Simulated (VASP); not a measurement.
# LiH (P6_3/mmc) in VASP: G0W0 quasiparticle levels with PBE

Aim: the G0W0 quasiparticle levels of LiH with PBE.

Program: VASP 6.6.1. These are calculated values, not measurements. Logs are shortened: lines on timing, memory, paths and dates and some standing lists are left out, and cuts for length are marked.

**1. The cell of the first run**

The structure is hexagonal, space group P6_3/mmc (No. 194). The conventional cell has a = 3.256 Å, b = 3.256 Å, c = 4.068 Å, α = 90.00°, β = 90.00°, γ = 120.00°. Li (site symmetry -6m2) has 5 H at 1.88 to 2.03 Å within 2.5 Å. Within 2.5 Å of H (site symmetry -6m2) lie 5 Li at 1.88 to 2.03 Å.

**2. G0W0 quasiparticle levels, PBE**

File POSCAR:

```
LiH
1.0
    3.2558267816      0.0000000000      0.0000000000
   -1.6279133908      2.8196287032      0.0000000000
    0.0000000000      0.0000000000      4.0684446705
Li H
2 2
Direct
    0.3333333333      0.6666666667     -0.0625092883
    0.6666666667      0.3333333333      0.4374907117
    0.3333333333      0.6666666667      0.4375092883
    0.6666666667      0.3333333333      0.9375092883
```

File INCAR.step1:

```
PREC     = Accurate       # precision mode
ENCUT    = 500            # plane-wave cutoff, eV
EDIFF    = 1E-8           # SCF threshold, eV
ISMEAR   = 0              # smearing method
SIGMA    = 0.01           # smearing width, eV
LREAL    = F              # projectors in reciprocal space
LASPH    = T              # aspherical terms in the spheres
NELM     = 60             # most SCF steps
ALGO     = Normal         # electronic algorithm
LWAVE    = T              # write WAVECAR
LCHARG   = F              # write CHGCAR
GGA      = PE             # functional
```

File INCAR.step2:

```
PREC     = Accurate       # precision mode
ENCUT    = 500            # plane-wave cutoff, eV
EDIFF    = 1E-8           # SCF threshold, eV
ISMEAR   = 0              # smearing method
SIGMA    = 0.01           # smearing width, eV
LREAL    = F              # projectors in reciprocal space
LASPH    = T              # aspherical terms in the spheres
NELM     = 1              # most SCF steps
ALGO     = Exact          # electronic algorithm
LWAVE    = T              # write WAVECAR
LCHARG   = F              # write CHGCAR
GGA      = PE             # functional
NBANDS   = 51             # bands
LOPTICS  = T              # frequency-dependent dielectric function
ISTART   = 1
```

File INCAR.step3:

```
PREC     = Accurate       # precision mode
ENCUT    = 500            # plane-wave cutoff, eV
EDIFF    = 1E-8           # SCF threshold, eV
ISMEAR   = 0              # smearing method
SIGMA    = 0.01           # smearing width, eV
LREAL    = F              # projectors in reciprocal space
LASPH    = T              # aspherical terms in the spheres
ALGO     = EVGW0          # electronic algorithm
LWAVE    = F              # write WAVECAR
LCHARG   = F              # write CHGCAR
GGA      = PE             # functional
NELMGW   = 1            
NBANDS   = 51             # bands
ENCUTGW  = 150.0          # cutoff of the response function
NOMEGA   = 96             # frequency points
PRECFOCK = Fast         
ISTART   = 1            
NBANDSGW = 10           
OMEGAMAX = 20
```

File KPOINTS:

```
Automatic mesh
0
Gamma
  6 6 4
```

Potentials or basis: VASP PAW PBE potentials, release 64 (Li_GW, H_GW).

The run is started by

```console
$ cat potpaw_PBE.64/Li_GW/POTCAR potpaw_PBE.64/H_GW/POTCAR > POTCAR
$ cp INCAR.step1 INCAR
$ mpirun -np 1 vasp_std > vasp.out
$ cp INCAR.step2 INCAR
$ mpirun -np 1 vasp_std > vasp.out
$ cp INCAR.step3 INCAR
$ mpirun -np 1 vasp_std > vasp.out
```

OUTCAR:

```text
PREC = Accurate
   ENCUT = 500
   EDIFF = 1E-8
   ISMEAR = 0
   LREAL = F
   LASPH = T
   GGA = PE
   NELMGW = 1
   ENCUTGW = 150.0
   PRECFOCK = Fast
   ISTART = 1

 ion  position               nearest neighbor table
   1  0.333  0.667  0.937-   4 1.88   4 1.88   4 1.88   3 2.03   3 2.03   2 2.77   2 2.77   2 2.77
                             2 2.77   2 2.77   2 2.77
   2  0.667  0.333  0.437-   3 1.88   3 1.88   3 1.88   4 2.03   4 2.03   1 2.77   1 2.77   1 2.77
                             1 2.77   1 2.77   1 2.77
   3  0.333  0.667  0.438-   2 1.88   2 1.88   2 1.88   1 2.03   1 2.03
   4  0.667  0.333  0.938-   1 1.88   1 1.88   1 1.88   2 2.03   2 2.03

  LATTYP: Found a hexagonal cell.
 ALAT       =     3.2558267816
 C/A-ratio  =     1.2495887968

  Lattice vectors:

 A1 = (   3.2558267816,   0.0000000000,   0.0000000000)
 A2 = (  -1.6279133908,   2.8196287032,   0.0000000000)
 A3 = (   0.0000000000,   0.0000000000,   4.0684446705)

Analysis of symmetry for initial positions (statically):
=====================================================================
 Subroutine PRICEL returns:
 Original cell was already a primitive cell.

 Routine SETGRP: Setting up the symmetry group for a
 hexagonal supercell.

 Subroutine GETGRP returns: Found 12 space group operations
 (whereof  6 operations were pure point group operations)
 out of a pool of 24 trial point group operations.

The static configuration has the point symmetry C_3v.
 The point group associated with its full space group is C_6v.

Analysis of symmetry for dynamics (positions and initial velocities):
=====================================================================
 Subroutine PRICEL returns:
 Original cell was already a primitive cell.

 Routine SETGRP: Setting up the symmetry group for a
 hexagonal supercell.

 Subroutine GETGRP returns: Found 12 space group operations
 (whereof  6 operations were pure point group operations)
 out of a pool of 24 trial point group operations.

The dynamic configuration has the point symmetry C_3v.
 The point group associated with its full space group is C_6v.

 Subroutine INISYM returns: Found 12 space group operations
 (whereof  6 operations are pure point group operations),
[... 89 lines left out ...]
   ICHARG =      0    charge: 1-file 2-atom 10-const
   ISPIN  =      1    spin polarized calculation?
   LNONCOLLINEAR =      F non collinear calculations
   LSORBIT =      F    spin-orbit coupling
   LASPH  =      T    aspherical Exc in radial PAW
   ENCUT  =  500.0 eV  36.75 Ry    6.06 a.u.   5.94  5.94  7.42*2*pi/ulx,y,z
   NELM   =     60;   NELMIN=  2; NELMDL=  0     # of ELM steps
   EDIFF  = 0.1E-07   stopping-criterion for ELM
   LREAL  =      F    real-space projection
   EDIFFG = 0.1E-06   stopping-criterion for IOM
   NSW    =      0    number of steps for IOM
   IBRION =     -1    ionic relax: 0-MD 1-quasi-New 2-CG
   NFREE  =      0    steps in history (QN), initial steepest desc. (CG)
   ISIF   =      0    stress and relaxation
   ISYM   =      3    0-nonsym 1-usesym 2-fastsym
   POTIM  = 0.5000    time-step for ionic-motion
   TEBEG  =    0.0;   TEEND  =   0.0 temperature during run
   PSTRESS=    0.0 pullay stress
   NELECT =       4.0000    total number of electrons
   NUPDOWN=      -1.0000    fix difference up-down
   EMIN   =  10.00;   EMAX   =-10.00  energy-range for DOS
   EFERMI =   0.00;   METHOD = LEGACY
   ISMEAR =     0;   SIGMA  =   0.01  broadening in eV -4-tet -1-fermi 0-gaus
   EFERMI_NEDOS =   21; number of points for ismear=-14 and -15
   IALGO  =     38    algorithm
   IMIX   =      4    mixing-type and parameters
     AMIX     =   0.40;   BMIX     =  1.00
     AMIX_MAG =   1.60;   BMIX_MAG =  1.00
  volume/ion in A,a.u.               =       9.34        63.01
  Fermi-wavevector in a.u.,A,eV,Ry     =   0.777441  1.469151  8.223565  0.604415
  Thomas-Fermi vector in A             =   1.880129
   LORBIT       =      0    0 simple, 1 ext, 2 COOP (PROOUT), +10 PAW based schemes
   GGA     = PE    functional components
   LHFCALC =     T    Hartree Fock is set to
   PRECFOCK=fast      Normal, Fast or Accurate (Low or Medium for compatibility)
   ENCUT4O =  -1.0   cutoff for four orbital integrals eV
   NKREDX  =     1    reduce k-point grid by
   NKREDY  =     1    reduce k-point grid by
   NKREDZ  =     1    reduce k-point grid by
   AEXX    =    1.0000 exact exchange contribution
   HFSCREEN=    0.0000 screening length (either q_TF or 0.3 A-1)
   HFSCREENC=   0.0000 screening length for correlation (either q_TF or 0.3 A-1)
   ENCUTFOCK=  -1.0 apply spherical cutoff to Coloumb kernel
   IVDW    =     0    specifies the selected vdW correction
   LEPSILON=     F    determine dielectric tensor
   LRPA    =     F    only Hartree local field effects (RPA)
   LRPAFORCE           =     F    calculate RPA forces
   ENCUTGW             = 150.0    cutoff for response function in eV
   ENCUTGWSOFT         = 120.0    soft cutoff for Coulomb kernel in GW response function in eV
   ENCUTLF             =  -1.0    cutoff for local field effects
   NELMGW              =     1    number of iterations in solving QP/BSE equation
   NELMHF              =     1    number of iterations in the inner HF iteration
   NKREDLFX            =     1    NKREDLFY  =   1   NKREDLFZ  =   1
 non-spin polarized calculation
 Gauss-broadening in eV      SIGMA  =   0.01
  energy-cutoff  :      500.00
  volume of cell :       37.35
 maximum number of plane-waves:       960
 NGX is ok and might be reduce to    24
  NGX = 14; NGY = 14; NGZ = 18
   NGX = 11   NGY = 11   NGZ = 15
 maximum number of plane-waves:       164
 NGX is ok and might be reduce to    14

 QP shifts <psi_nk| G(iteration)W_0 |psi_nk>: iteration 1
 for sc-GW calculations column KS-energies equals QP-energies in previous step
 and V_xc(KS)=  KS-energies - (<T + V_ion + V_H > + <T+V_H+V_ion>^1  + <V_x>^1)

 k-point   1 :       0.0000    0.0000    0.0000
  band No.  KS-energies  QP-energies   sigma(KS)   V_xc(KS)     V^pw_x(r,r')   Z            occupation Imag(sigma)

      1      -7.7865      -9.3179     -11.3601      -9.0783     -14.7055       0.6711       2.0000       0.1969
      2      -2.5334      -3.8564     -12.9783     -11.2433     -14.5365       0.7625       2.0000       0.0456
      3       0.5357       1.3429      -6.1108      -7.1208      -3.0962       0.7992       0.0000      -0.0547
      4       8.1480       9.2851      -6.1656      -7.6598      -2.0271       0.7610       0.0000      -0.2035
      5       8.1480       9.2851      -6.1656      -7.6598      -2.0271       0.7610       0.0000      -0.2035
      6       8.8658       9.5136      -8.1204      -8.9905      -3.4091       0.7445       0.0000      -0.5892
      7      10.8485      11.4737      -5.8346      -6.6766      -1.0889       0.7427       0.0000      -0.5734
      8      10.8485      11.4737      -5.8346      -6.6766      -1.0889       0.7427       0.0000      -0.5734
      9      12.5526      13.1464      -6.6684      -7.4790      -1.7485       0.7324       0.0000      -0.6908
     10      15.2377      16.6083      -6.0439      -7.8478      -1.3182       0.7597       0.0000      -0.6184
[... 270 lines left out ...]
      1      -4.6923      -6.1036     -12.3379     -10.4186     -14.4819       0.7353       2.0000       0.0677
      2      -4.6923      -6.1036     -12.3379     -10.4186     -14.4819       0.7353       2.0000       0.0677
      3       1.5309       2.2170      -5.6693      -6.5370      -2.3253       0.7906       0.0000      -0.0673
      4       1.5309       2.2170      -5.6693      -6.5370      -2.3253       0.7906       0.0000      -0.0673
      5       4.5027       5.3471      -6.3030      -7.3977      -2.6424       0.7714       0.0000      -0.0904
      6       4.5027       5.3471      -6.3030      -7.3977      -2.6424       0.7714       0.0000      -0.0904
      7      12.4478      13.4112      -7.6013      -8.9555      -2.4670       0.7114       0.0000      -0.6615
      8      12.4478      13.4112      -7.6013      -8.9555      -2.4670       0.7114       0.0000      -0.6615
      9      15.2084      16.3155      -5.8693      -7.3278      -0.9344       0.7591       0.0000      -0.7755
     10      15.2084      16.3155      -5.8693      -7.3278      -0.9344       0.7591       0.0000      -0.7755
```

OUTCAR.step2:

```text
PREC = Accurate
   ENCUT = 500
   EDIFF = 1E-8
   ISMEAR = 0
   LREAL = F
[... 920 lines left out ...]
     0.00000     3.39652     3.39652     4.51000    -0.00000     0.00000     0.00000
     0.90333     3.45089     3.45089     4.65041    -0.00000     0.00000     0.00000
     1.80666     3.63891     3.63891     5.20251    -0.00000     0.00000     0.00000
     2.71000     4.07233     4.07233     7.31403    -0.00000     0.00000     0.00000
     3.61333     5.53917     5.53917    12.39018    -0.00000     0.00000     0.00000
     4.51666     6.13391     6.13391     2.55743    -0.00000     0.00000     0.00000
[... 92 lines left out ...]
    88.52652     0.98058     0.98058     0.98010     0.00000    -0.00000    -0.00000
    89.42985     0.98099     0.98099     0.98052     0.00000    -0.00000    -0.00000
```

Run time: 3 min. Hardware: 1 thread of Intel Xeon Platinum 8375C at 2.90GHz (Ice Lake), shared host; peak memory 0.57 GiB.

Results:

```yaml
Quasiparticle_gap: 3.76 eV
Least_direct_quasiparticle_gap: 5.20 eV
Band_gap_of_the_starting_levels_on_the_mesh: 1.82 eV
Least_direct_gap_of_the_starting_levels_on_the_mesh: 3.07 eV
```

Caveat: the k points lie up to 0.39 Å⁻¹ apart; bands, screening cutoff and mesh are small and nothing is extrapolated, so the quasiparticle values aren't converged; the structure was generated, so it needn't be the stable form of LiH.
